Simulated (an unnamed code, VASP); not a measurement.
Two plane-wave programs on Na3MoClO4

File POSCAR:

```
Na3MoClO4
1.0
    7.4942000000      0.0000000000      0.0000000000
    0.0000000000      7.4942000000      0.0000000000
    0.0000000000      0.0000000000      5.3409000000
Na Mo Cl O
6 2 2 8
Direct
    0.7500000000      0.7500000000      0.0000000000
    0.7500000000      0.2500000000      0.0000000000
    0.2500000000      0.2500000000      0.0000000000
    0.2500000000      0.7500000000      0.0000000000
    0.5000000000      0.0000000000      0.6389324884
    0.0000000000      0.5000000000      0.3610675116
    0.0000000000      0.0000000000      0.5000000000
    0.5000000000      0.5000000000      0.5000000000
    0.5000000000      0.0000000000      0.1554428808
    0.0000000000      0.5000000000      0.8445571192
    0.8102734002      0.0000000000      0.7004933911
    0.5000000000      0.3102734002      0.7004933911
    0.1897265998      0.0000000000      0.7004933911
    0.5000000000      0.6897265998      0.7004933911
    0.3102734002      0.5000000000      0.2995066089
    0.0000000000      0.1897265998      0.2995066089
    0.6897265998      0.5000000000      0.2995066089
    0.0000000000      0.8102734002      0.2995066089
```

INCAR.step1

```
ALGO = Normal ; EDIFF = 1E-4
ENCUT = 520 ; GGA = PE
ISMEAR = -1 ; LASPH = T
LCHARG = F ; LREAL = Auto
LWAVE = T ; NBANDS = 81
NELM = 100 ; PREC = Accurate
SIGMA = 0.02
```

INCAR.step2

```
ALGO = Normal ; EDIFF = 1E-8
ENCUT = 520 ; ISIF = 2
ISMEAR = -1 ; ISTART = 1
LASPH = T ; LCHARG = F
LEFG = T ; LMIXTAU = T
LREAL = Auto ; LWAVE = F
METAGGA = R2SCAN ; NBANDS = 81
NELM = 100 ; PREC = Accurate
SIGMA = 0.02
```

File KPOINTS:

```
k-points
0
Gamma
  3 3 5
```

Input for the unnamed code:

```yaml
crystal:
  lattice:
    - [7.4942, 0.0, 0.0]
    - [0.0, 7.4942, 0.0]
    - [0.0, 0.0, 5.3409]
  atoms:
    - { symbol: Na, position: [0.75, 0.75, 0.0] }
    - { symbol: Na, position: [0.75, 0.25, 0.0] }
    - { symbol: Na, position: [0.25, 0.25, 0.0] }
    - { symbol: Na, position: [0.25, 0.75, 0.0] }
    - { symbol: Na, position: [0.5, 0.0, 0.6389324884] }
    - { symbol: Na, position: [0.0, 0.5, 0.3610675116] }
    - { symbol: Mo, position: [0.0, 0.0, 0.5] }
    - { symbol: Mo, position: [0.5, 0.5, 0.5] }
    - { symbol: Cl, position: [0.5, 0.0, 0.1554428808] }
    - { symbol: Cl, position: [0.0, 0.5, 0.8445571192] }
    - { symbol: O, position: [0.8102734002, 0.0, 0.7004933911] }
    - { symbol: O, position: [0.5, 0.3102734002, 0.7004933911] }
    - { symbol: O, position: [0.1897265998, 0.0, 0.7004933911] }
    - { symbol: O, position: [0.5, 0.6897265998, 0.7004933911] }
    - { symbol: O, position: [0.3102734002, 0.5, 0.2995066089] }
    - { symbol: O, position: [0.0, 0.1897265998, 0.2995066089] }
    - { symbol: O, position: [0.6897265998, 0.5, 0.2995066089] }
    - { symbol: O, position: [0.0, 0.8102734002, 0.2995066089] }
kpoints:
  mp_grid: { grid: [3, 3, 5] }
scf:
  occupations: { method: fermi_dirac, width: 0.02 }
hamiltonian:
  xc: r2scan
  pseudopotentials: { kind: paw }
output:
  forces: true
  stress: true
  populations: true
  efg:
    quadrupole_moments_barn: { Na: 0.104, Mo: -0.022, Cl: -0.08112, O: -0.02558 }
    contact_densities: true
  write_density: true
  write_potential: true
  elf: true
  volumetric_format: npy
```

Alike in both runs: task electric field gradients; functional r2SCAN; k mesh 3 × 3 × 5; occupations fermi-dirac, width 0.02 eV; no spin polarisation.

|  | VASP | unnamed code |
| --- | --- | --- |
| version | VASP 6.6.1 | unnamed code |
| potentials or method | VASP PAW PBE potentials, release 64 (Na_pv, Mo_sv, Cl, O) | plane-wave PAW, scalar-relativistic |
| plane-wave cutoff (eV) | 520 | 500 |
| valence electrons in the cell | 132 | 144 |

|  | VASP | unnamed code | unnamed code less VASP |
| --- | --- | --- | --- |
| gap on the k mesh at the Fermi level (eV) | 4.73 | 4.73 | -0.003 |
| pressure (GPa) | -1.2 | -1.4 | -0.20 |
| traceless stress, the component that is largest in VASP (GPa) | -0.03 | -0.09 | -0.064 |
| rms of the force components (eV/Å) | 0.060 | 0.131 | +0.0714 |
| size of Vzz on the site where it differs most (V/Å²) | 16.1 | 18.3 | +2.14 |

VASP's potentials were made for PBE, not for r2SCAN. Atom by atom the forces differ by 0.073 eV/Å (rms over components). VASP's potentials hold 132 valence electrons a cell and the unnamed code's 144, so a difference there can come from the potentials and not from the codes.

Cost of the runs:

- unnamed code: 20 s of wall time on 1 thread (processor not recorded), started by `dft run input.yaml --threads 1 --pin off --max-ram 2560MiB --backend cpu --events-out ev --progress --plain --runs-dir out`.

Each run was timed once on a shared host, so it is rough. A run may also have computed things that aren't shown. The unnamed code was a development build. These times show the scale of the cost.
